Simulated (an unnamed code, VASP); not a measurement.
# NbGaSe3: VASP beside the unnamed code

```
Nb Ga Se
1.0
     5.69424    0.00000    0.00000
    -2.84712    4.93135    0.00000
     0.00000    0.00000    5.08521
Nb Ga Se
1 1 3
Direct
  0.00000 0.00000 0.50000
  0.00000 0.00000 0.00000
  0.50000 0.00000 0.00000
  0.00000 0.50000 0.00000
  0.50000 0.50000 0.00000
```

Alike in both runs: functional PBE; k mesh 12 × 12 × 8; occupations gaussian, width 0.1 eV; collinear spin.

The unnamed code relaxed the structure, and its values are those at the end. VASP's run is a single point on that final structure, the one shown.

|  | VASP | unnamed code |
| --- | --- | --- |
| version | VASP 6.6.1 | unnamed code |
| potentials or method | VASP PAW PBE potentials, release 64 (Nb_sv, Ga_d, Se) | scalar-relativistic, plane waves, PAW |
| plane-wave cutoff (eV) | 520 | 420 |
| valence electrons in the cell | 44 | 74 |

|  | VASP | unnamed code | unnamed code less VASP |
| --- | --- | --- | --- |
| gap on the k mesh at the Fermi level (eV) | none | none | - |
| pressure (GPa) | 0.1 | 0.0 | -0.03 |
| net moment per atom (μB) | 0.50 | 0.50 | 0.000 |
| size of the moment on the site where the two differ most (μB) | 1.99 | 1.69 | -0.296 |

Site moments also hang on the region over which each program counts them. A gap of «none» marks a metal or a gap that the smearing closes. VASP's potentials hold 44 valence electrons a cell and the unnamed code's 74, so a difference there can come from the potentials and not from the codes.

How long it took:

- unnamed code: 124 s of wall time on 1 thread of an Intel Xeon 6975P-C (Granite Rapids), started by `dft run input.yaml --threads 1 --pin off --max-ram 2560MiB --backend cpu --events-out ev --progress --plain --runs-dir out`.

Each run was timed once on a shared host, so it is rough. The unnamed code's time covers its whole relaxation, of 3 steps. The unnamed code was a development build. These times show the scale of the cost.
